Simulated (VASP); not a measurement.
# Si (P1) in VASP: a series of runs, part 2 of 2

VASP 6.6.1. Earlier steps stand in the parts before.

## (3) Single point, PBE+D3(BJ)

This run uses another cell than the first one, of 21.45 Å³/atom.

INCAR

```
PREC = Accurate
ENCUT = 520
EDIFF = 1E-7
ISMEAR = -1
SIGMA = 0.3
LREAL = Auto
LASPH = T
NELM = 80
ALGO = Normal
ISIF = 2
LWAVE = F
LCHARG = F
GGA = PE
IVDW = 12
NBANDS = 46
```

KPOINTS

```
regular mesh
0
Gamma
  2 2 2
```

POSCAR

```
Si
1.0
    0.0000000000      5.5570370000      5.5570370000
    5.5570370000      0.0000000000      5.5570370000
    5.5570370000      5.5570370000      0.0000000000
Si
16
Direct
   -0.0106891496      0.0505485207      0.0180851774
    0.1898313796      0.3440502556     -0.1039762737
    0.0553982275      0.1723490414      0.4037493362
    0.2378965625     -0.0328052522      0.6276006440
   -0.0910737143      0.6462076823     -0.1057577986
    0.1086820189      0.6119538164      0.0840285929
   -0.0159257532      0.4307151455      0.5120354606
    0.0010167289      0.7572110821      0.4800309949
    0.5562586681     -0.1731948159      0.0671131036
    0.6378309160      0.0349196883      0.2069538137
    0.6505895138      0.0143151827      0.5077076147
    0.6873807031      0.1862863249      0.7044941396
    0.4846827545      0.4360957107     -0.1348740345
    0.5005185317      0.4498620398      0.2530125317
    0.4016528952      0.6526319692      0.4452552682
    0.5496454315      0.7256924868      0.5688643066
```

Potentials or basis: VASP PAW PBE potentials, release 64 (Si).

Started as:

```console
> cat potpaw_PBE.64/Si/POTCAR > POTCAR
> mpirun -np 1 vasp_std > vasp.out
```

OUTCAR:

```text
PREC = Accurate
   ENCUT = 520
   EDIFF = 1E-7
   ISMEAR = -1
   LREAL = Auto
   LASPH = T
   NELM = 80
   ISIF = 2
   GGA = PE
   IVDW = 12
 IVDW          = 12

 ion  position               nearest neighbor table
   1  0.989  0.051  0.018-  10 2.43   4 2.90   6 2.91   2 2.94
   2  0.190  0.344  0.896-   5 2.30  13 2.62   6 2.80   1 2.94
   3  0.055  0.172  0.404-   4 2.26   7 2.30  12 2.66
   4  0.238  0.967  0.628-  16 2.22   3 2.26  15 2.89   1 2.90   7 3.05  11 3.06
   5  0.909  0.646  0.894-   2 2.30   9 2.40   6 2.51   8 2.70
   6  0.109  0.612  0.084-   5 2.51  13 2.61   7 2.76   2 2.80   1 2.91
   7  0.984  0.431  0.512-   3 2.30   8 2.52   6 2.76  16 2.97   4 3.05  12 3.08
   8  0.001  0.757  0.480-  11 2.45   7 2.52   5 2.70  15 2.73
   9  0.556  0.827  0.067-   5 2.40  15 2.48  14 2.73  10 2.80  12 3.01
  10  0.638  0.035  0.207-  11 2.34   1 2.43  16 2.70   9 2.80  14 3.03  13 3.09
  11  0.651  0.014  0.508-  10 2.34   8 2.45  16 2.52  12 2.69  14 2.93   4 3.06
  12  0.687  0.186  0.704-  13 2.31   3 2.66  11 2.69   9 3.01   7 3.08
  13  0.485  0.436  0.865-  12 2.31  16 2.35   6 2.61   2 2.62  10 3.09  15 3.10
  14  0.501  0.450  0.253-  15 2.33   9 2.73  11 2.93  10 3.03
  15  0.402  0.653  0.445-  16 2.23  14 2.33   9 2.48   8 2.73   4 2.89  13 3.10
  16  0.550  0.726  0.569-   4 2.22  15 2.23  13 2.35  11 2.52  10 2.70   7 2.97

  LATTYP: Found a face centered cubic cell.
 ALAT       =    11.1140740000

  Lattice vectors:

 A1 = (   0.0000000000,   5.5570370000,   5.5570370000)
 A2 = (   5.5570370000,   0.0000000000,   5.5570370000)
 A3 = (   5.5570370000,   5.5570370000,   0.0000000000)

Analysis of symmetry for initial positions (statically):
=====================================================================
 Subroutine PRICEL returns:
 Original cell was already a primitive cell.

 Routine SETGRP: Setting up the symmetry group for a
 face centered cubic supercell.

 Subroutine GETGRP returns: Found  1 space group operations
 (whereof  1 operations were pure point group operations)
 out of a pool of 48 trial point group operations.

The static configuration has the point symmetry C_1 .
[... 149 lines left out ...]
   GGA     = PE    functional components
   LHFCALC =     F    Hartree Fock is set to
   AEXX    =    0.0000 exact exchange contribution
   IVDW    =    12    specifies the selected vdW correction
   LEPSILON=     F    determine dielectric tensor
   LRPA    =     F    only Hartree local field effects (RPA)
 non-spin polarized calculation
  energy-cutoff  :      520.00
  volume of cell :      343.21
 maximum number of plane-waves:      9305
 NGX is ok and might be reduce to    60

 number of electron      64.0000000 magnetization

 Free energy of the ion-electron system (eV)
  ---------------------------------------------------
  ext. energy  EPLUGINS =         0.00000000
  ---------------------------------------------------
  free energy    TOTEN  =       -74.45345880 eV

  energy without entropy =      -71.88758218  energy(sigma->0) =      -73.17052049

 E-fermi :   5.3026     XC(G=0):  -9.3703

 val. band max:        5.2652372528   @ k =   0.5000   0.5000   0.0000
 cond. band min:       5.3257806993   @ k =   0.5000   0.5000   0.5000
 fundamental gap:      0.0605434465
 Fermi energy:         5.3026388150

 k-point     1 :       0.0000    0.0000    0.0000
  band No.  band energies     occupation
      1      -6.7352      2.00000
      2      -4.6908      2.00000
      3      -4.3325      2.00000
      4      -4.2331      2.00000
      5      -3.8562      2.00000
      6      -3.5081      2.00000
[... 365 lines left out ...]
     43       8.1164      0.00017
     44       8.4604      0.00005
 [bands above 44 left out]

------------------------ aborting loop because EDIFF is reached ----------------------------------------

 Edisp (eV)   -5.81355

 E8    (eV) :    -2.3879

  FORCE on cell =-STRESS in cart. coord.  units (eV):
  Direction    XX          YY          ZZ          XY          YZ          ZX
  --------------------------------------------------------------------------------------
  -------------------------------------------------------------------------------------
  Total      -3.18241    -5.27791   -11.90749    -1.16245     0.52418     2.99621
  in kB     -14.85617   -24.63841   -55.58669    -5.42657     2.44697    13.98694
  external pressure =      -31.69 kB  Pullay stress =        0.00 kB

 VOLUME and BASIS-vectors are now :
 -----------------------------------------------------------------------------
  energy-cutoff  :      520.00
  volume of cell :      343.21
      direct lattice vectors                 reciprocal lattice vectors
     0.000000000  5.557037000  5.557037000    -0.089976007  0.089976007  0.089976007
     5.557037000  0.000000000  5.557037000     0.089976007 -0.089976007  0.089976007
     5.557037000  5.557037000  0.000000000     0.089976007  0.089976007 -0.089976007

 POSITION                                       TOTAL-FORCE (eV/Angst)
 -----------------------------------------------------------------------------------
      0.38140      5.59814      5.77854        -0.660083      0.319797      0.358984
      6.89114      6.03414      2.96680        -0.665091      0.741596     -0.709089
      3.20140      2.55150      1.26560        -0.671620     -1.266881     -0.211572
      8.86234      4.80960      6.69674         2.094977     -0.012066     -0.657842
      8.56034     10.02027      8.64194         0.601629     -0.557628      0.108811
      3.86760      1.07090      4.00460         0.424885      0.162676      0.382620
[... 8 lines left out ...]
      6.10100      4.70630      5.85870        -0.373079     -0.893205     -1.032261
      7.19390      6.21560      7.08710        -0.696252      2.178281      1.180015
 -----------------------------------------------------------------------------------
    total drift:                               -0.002458      0.005247      0.007763

  FREE ENERGIE OF THE ION-ELECTRON SYSTEM (eV)
  ---------------------------------------------------
  free  energy   TOTEN  =       -80.2670051161 eV

  energy  without entropy=      -77.7011285004  energy(sigma->0) =      -78.98406681
```

stdout:

```text
POSCAR found type information on POSCAR Si
 POSCAR found :  1 types and      16 ions
 scaLAPACK will be used
 LDA part: xc-table for (Slater+PW92), standard interpolation
 POSCAR, INCAR and KPOINTS ok, starting setup
 FFT: planning ... GRIDC
 FFT: planning ... GRID_SOFT
 FFT: planning ... GRID
 WAVECAR not read
 entering main loop
```

Run time: 3.3 min. Hardware: 1 thread of Intel Xeon Platinum 8259CL at 2.50GHz (Skylake/Cascade Lake), shared host; peak memory 0.46 GiB.

Results:

```yaml
Free_energy: -80.2670 eV
Pressure: -3.2 GPa
Largest_force: 2.573 eV/Å
Band_gap_on_the_k_mesh: zero (bands 32 and 33 overlap by 0.31 eV)
Dispersion_energy_per_atom: -0.363 eV
```

Forces in eV/Å, atoms in the order of the input:
```
Si  -0.660  0.320  0.359
Si  -0.665  0.742 -0.709
Si  -0.672 -1.267 -0.212
Si   2.095 -0.012 -0.658
Si   0.602 -0.558  0.109
Si   0.425  0.163  0.383
Si   0.966 -0.324  0.676
Si  -0.030  0.449  0.213
Si  -0.064 -0.274  0.494
Si  -0.643 -1.200  0.556
Si   0.915  0.400  0.154
Si  -1.409  0.087 -0.342
Si   0.986  0.420 -0.758
Si  -0.776 -0.230 -0.413
Si  -0.373 -0.893 -1.032
Si  -0.696  2.178  1.180
```

Stress tensor (GPa, compression positive):
```
-1.49 -0.54  1.40
-0.54 -2.46  0.24
 1.40  0.24 -5.56
```

Caveat: the k points lie up to 0.49 Å⁻¹ apart; the atoms stand as in a frame of molecular dynamics; so wide a smearing shifts energies and pressures; semilocal functionals underestimate gaps, and a narrow one can read as zero; forces of over 1 eV/Å act on the atoms, so gaps and moduli don't describe the material at rest.

## (4) Single point, PBE+D3(BJ)

This run uses another cell than the first one, of 22.72 Å³/atom.

INCAR

```
SYSTEM = Si
PREC = Accurate
ENCUT = 520
EDIFF = 1E-6
ISMEAR = -1
SIGMA = 0.3
LREAL = Auto
LASPH = .True.
NELM = 60
ALGO = Normal
ISIF = 2
LWAVE = .False.
LCHARG = .True.
GGA = PE
IVDW = 12
LELF = .True.
LVHAR = .True.
NBANDS = 46
```

KPOINTS

```
Automatic mesh
0
Gamma
  2 2 2
  0 0 0
```

POSCAR

```
Si
1.0
    0.0000000000      5.6646980000      5.6646980000
    5.6646980000      0.0000000000      5.6646980000
    5.6646980000      5.6646980000      0.0000000000
Si
16
Direct
    0.0603121296      0.0609476445     -0.0632955190
    0.1439970851      0.2351228609      0.0533479455
    0.0002912777      0.1053454218      0.3711142236
    0.2231010373      0.1077197761      0.6094587920
   -0.0679824414      0.6526561522     -0.0682295861
    0.1131481325      0.6533711065      0.1185500092
    0.0084470523      0.5323231706      0.4573324121
    0.0481402539      0.7665898517      0.5134607352
    0.5463486315     -0.0743022841      0.0161526705
    0.5792365277      0.1036065824      0.2146804649
    0.5693419137     -0.0050399862      0.5486170666
    0.6496727628      0.2652038997      0.5084295756
    0.4145763817      0.3787580556      0.0426236315
    0.4948719243      0.5715573893      0.1608558832
    0.3910535036      0.7088992211      0.4506153726
    0.6647309353      0.6022562897      0.6280299497
```

Potentials or basis: VASP PAW PBE potentials, release 64 (Si).

Started as:

```console
> cat potpaw_PBE.64/Si/POTCAR > POTCAR
> mpirun -np 1 vasp_std > vasp.out
```

OUTCAR:

```text
SYSTEM = Si
   PREC = Accurate
   ENCUT = 520
   EDIFF = 1E-6
   ISMEAR = -1
   LREAL = Auto
   LASPH = .True.
   NELM = 60
   ISIF = 2
   GGA = PE
   IVDW = 12
 IVDW          = 12

 ion  position               nearest neighbor table
   1  0.060  0.061  0.937-   4 2.19   2 2.48   6 2.73
   2  0.144  0.235  0.053-   3 2.12   1 2.48   5 2.78  13 2.87   9 2.90
   3  0.000  0.105  0.371-   2 2.12   8 2.26  12 2.34
   4  0.223  0.108  0.609-   1 2.19  11 2.31   7 2.85  10 3.02
   5  0.932  0.653  0.932-   6 2.56   9 2.72   8 2.76   2 2.78
   6  0.113  0.653  0.119-   7 2.22  13 2.37   5 2.56   1 2.73  14 2.95
   7  0.008  0.532  0.457-   6 2.22  16 2.29   8 2.33   4 2.85
[... 598 lines left out ...]
  Total      -8.26750    -9.86352    -9.06935     1.08182    -2.44390    -6.87141
  in kB     -36.43548   -43.46927   -39.96929     4.76767   -10.77044   -30.28280
  external pressure =      -39.96 kB  Pullay stress =        0.00 kB

 VOLUME and BASIS-vectors are now :
 -----------------------------------------------------------------------------
  energy-cutoff  :      520.00
  volume of cell :      363.55
      direct lattice vectors                 reciprocal lattice vectors
     0.000000000  5.664698000  5.664698000    -0.088265959  0.088265959  0.088265959
     5.664698000  0.000000000  5.664698000     0.088265959 -0.088265959  0.088265959
     5.664698000  5.664698000  0.000000000     0.088265959  0.088265959 -0.088265959

 POSITION                                       TOTAL-FORCE (eV/Angst)
 -----------------------------------------------------------------------------------
      5.65140      5.64780      0.68690         1.320278      1.197439     -1.803749
      1.63410      1.11790      2.14760        -1.659070     -1.750511      1.941505
      2.69900      2.10390      0.59840         1.993661      1.276889     -1.098567
      4.06260      4.71620      1.87400        -0.842145     -2.167421      0.447457
      8.97530     10.55780      8.97670        -0.130523     -0.315170     -0.110480
      4.37270      1.31250      4.34210        -0.446866     -1.859413      1.350535
[... 8 lines left out ...]
      6.56830      4.76780      6.23090        -0.806708      0.537243      0.960166
      6.96920      7.32310      7.17710         1.244990     -1.215763     -1.200188
 -----------------------------------------------------------------------------------
    total drift:                               -0.000431      0.003609     -0.000922

  FREE ENERGIE OF THE ION-ELECTRON SYSTEM (eV)
  ---------------------------------------------------
  free  energy   TOTEN  =       -80.5546737618 eV

  energy  without entropy=      -78.1709513869  energy(sigma->0) =      -79.36281257
```

stdout:

```text
POSCAR found type information on POSCAR Si
 POSCAR found :  1 types and      16 ions
 scaLAPACK will be used
 LDA part: xc-table for (Slater+PW92), standard interpolation
 POSCAR, INCAR and KPOINTS ok, starting setup
 FFT: planning ... GRIDC
 FFT: planning ... GRID_SOFT
 FFT: planning ... GRID
 WAVECAR not read
 entering main loop
```

Run time: 2.9 min. Hardware: 1 thread of Intel Xeon Platinum 8259CL at 2.50GHz (Skylake/Cascade Lake), shared host; peak memory 0.48 GiB.

What came out:

```
Free energy                : -80.5547 eV
Pressure                   : -4.0 GPa
Largest force              : 3.537 eV/Å
Band gap on the k mesh     : zero (bands 32 and 33 overlap by 0.13 eV)
Dispersion energy per atom : -0.362 eV
```

Forces on the atoms (eV/Å):
```
Si   1.320  1.197 -1.804
Si  -1.659 -1.751  1.942
Si   1.994  1.277 -1.099
Si  -0.842 -2.167  0.447
Si  -0.131 -0.315 -0.110
Si  -0.447 -1.859  1.351
Si  -0.332  1.472 -0.767
Si   0.609  1.693 -0.971
Si   0.103  0.782 -0.431
Si  -2.144  2.567 -0.701
Si  -0.413  0.664 -0.310
Si   0.505 -0.696  0.161
Si   0.431 -2.968  1.875
Si   0.566  0.783  0.659
Si  -0.807  0.537  0.960
Si   1.245 -1.216 -1.200
```

Stress tensor (GPa, compression positive):
```
-3.64  0.48 -3.03
 0.48 -4.35 -1.08
-3.03 -1.08 -4.00
```

Caveat: the k points lie up to 0.48 Å⁻¹ apart; the atoms stand as in a frame of molecular dynamics; so wide a smearing shifts energies and pressures; semilocal functionals underestimate gaps, and a narrow one can read as zero; forces of over 1 eV/Å act on the atoms, so gaps and moduli don't describe the material at rest.

## (5) Overview

| cell | gap on the mesh (eV) | pressure (GPa) | largest force (eV/Å) |
| --- | --- | --- | --- |
| a = 7.456 Å, angles 60.0°, 16 atoms, atomic positions A | none | -0.5 | 3.31 |
| a = 7.859 Å, angles 60.0°, 16 atoms, atomic positions B | none | -3.2 | 2.57 |
| a = 8.011 Å, angles 60.0°, 16 atoms, atomic positions C | none | -4.0 | 3.54 |

Alike in all rows: task single point; level PBE+D3(BJ); potentials or basis VASP PAW PBE potentials, release 64 (Si); no spin polarisation; k mesh 2 × 2 × 2; cutoff (eV) 520; smearing fermi-dirac 0.3 eV.

Caveats: all runs use coarse meshes; the atoms stand as in a frame of molecular dynamics; so wide a smearing shifts energies and pressures; semilocal functionals underestimate gaps, and a narrow one can read as zero; forces of over 1 eV/Å act on the atoms, so gaps and moduli don't describe the material at rest.

Total energies depend on the potentials used, so only differences within one code and one set of settings carry meaning.

The gap in the log of VASP goes by the Fermi energy; the results here count the filled bands.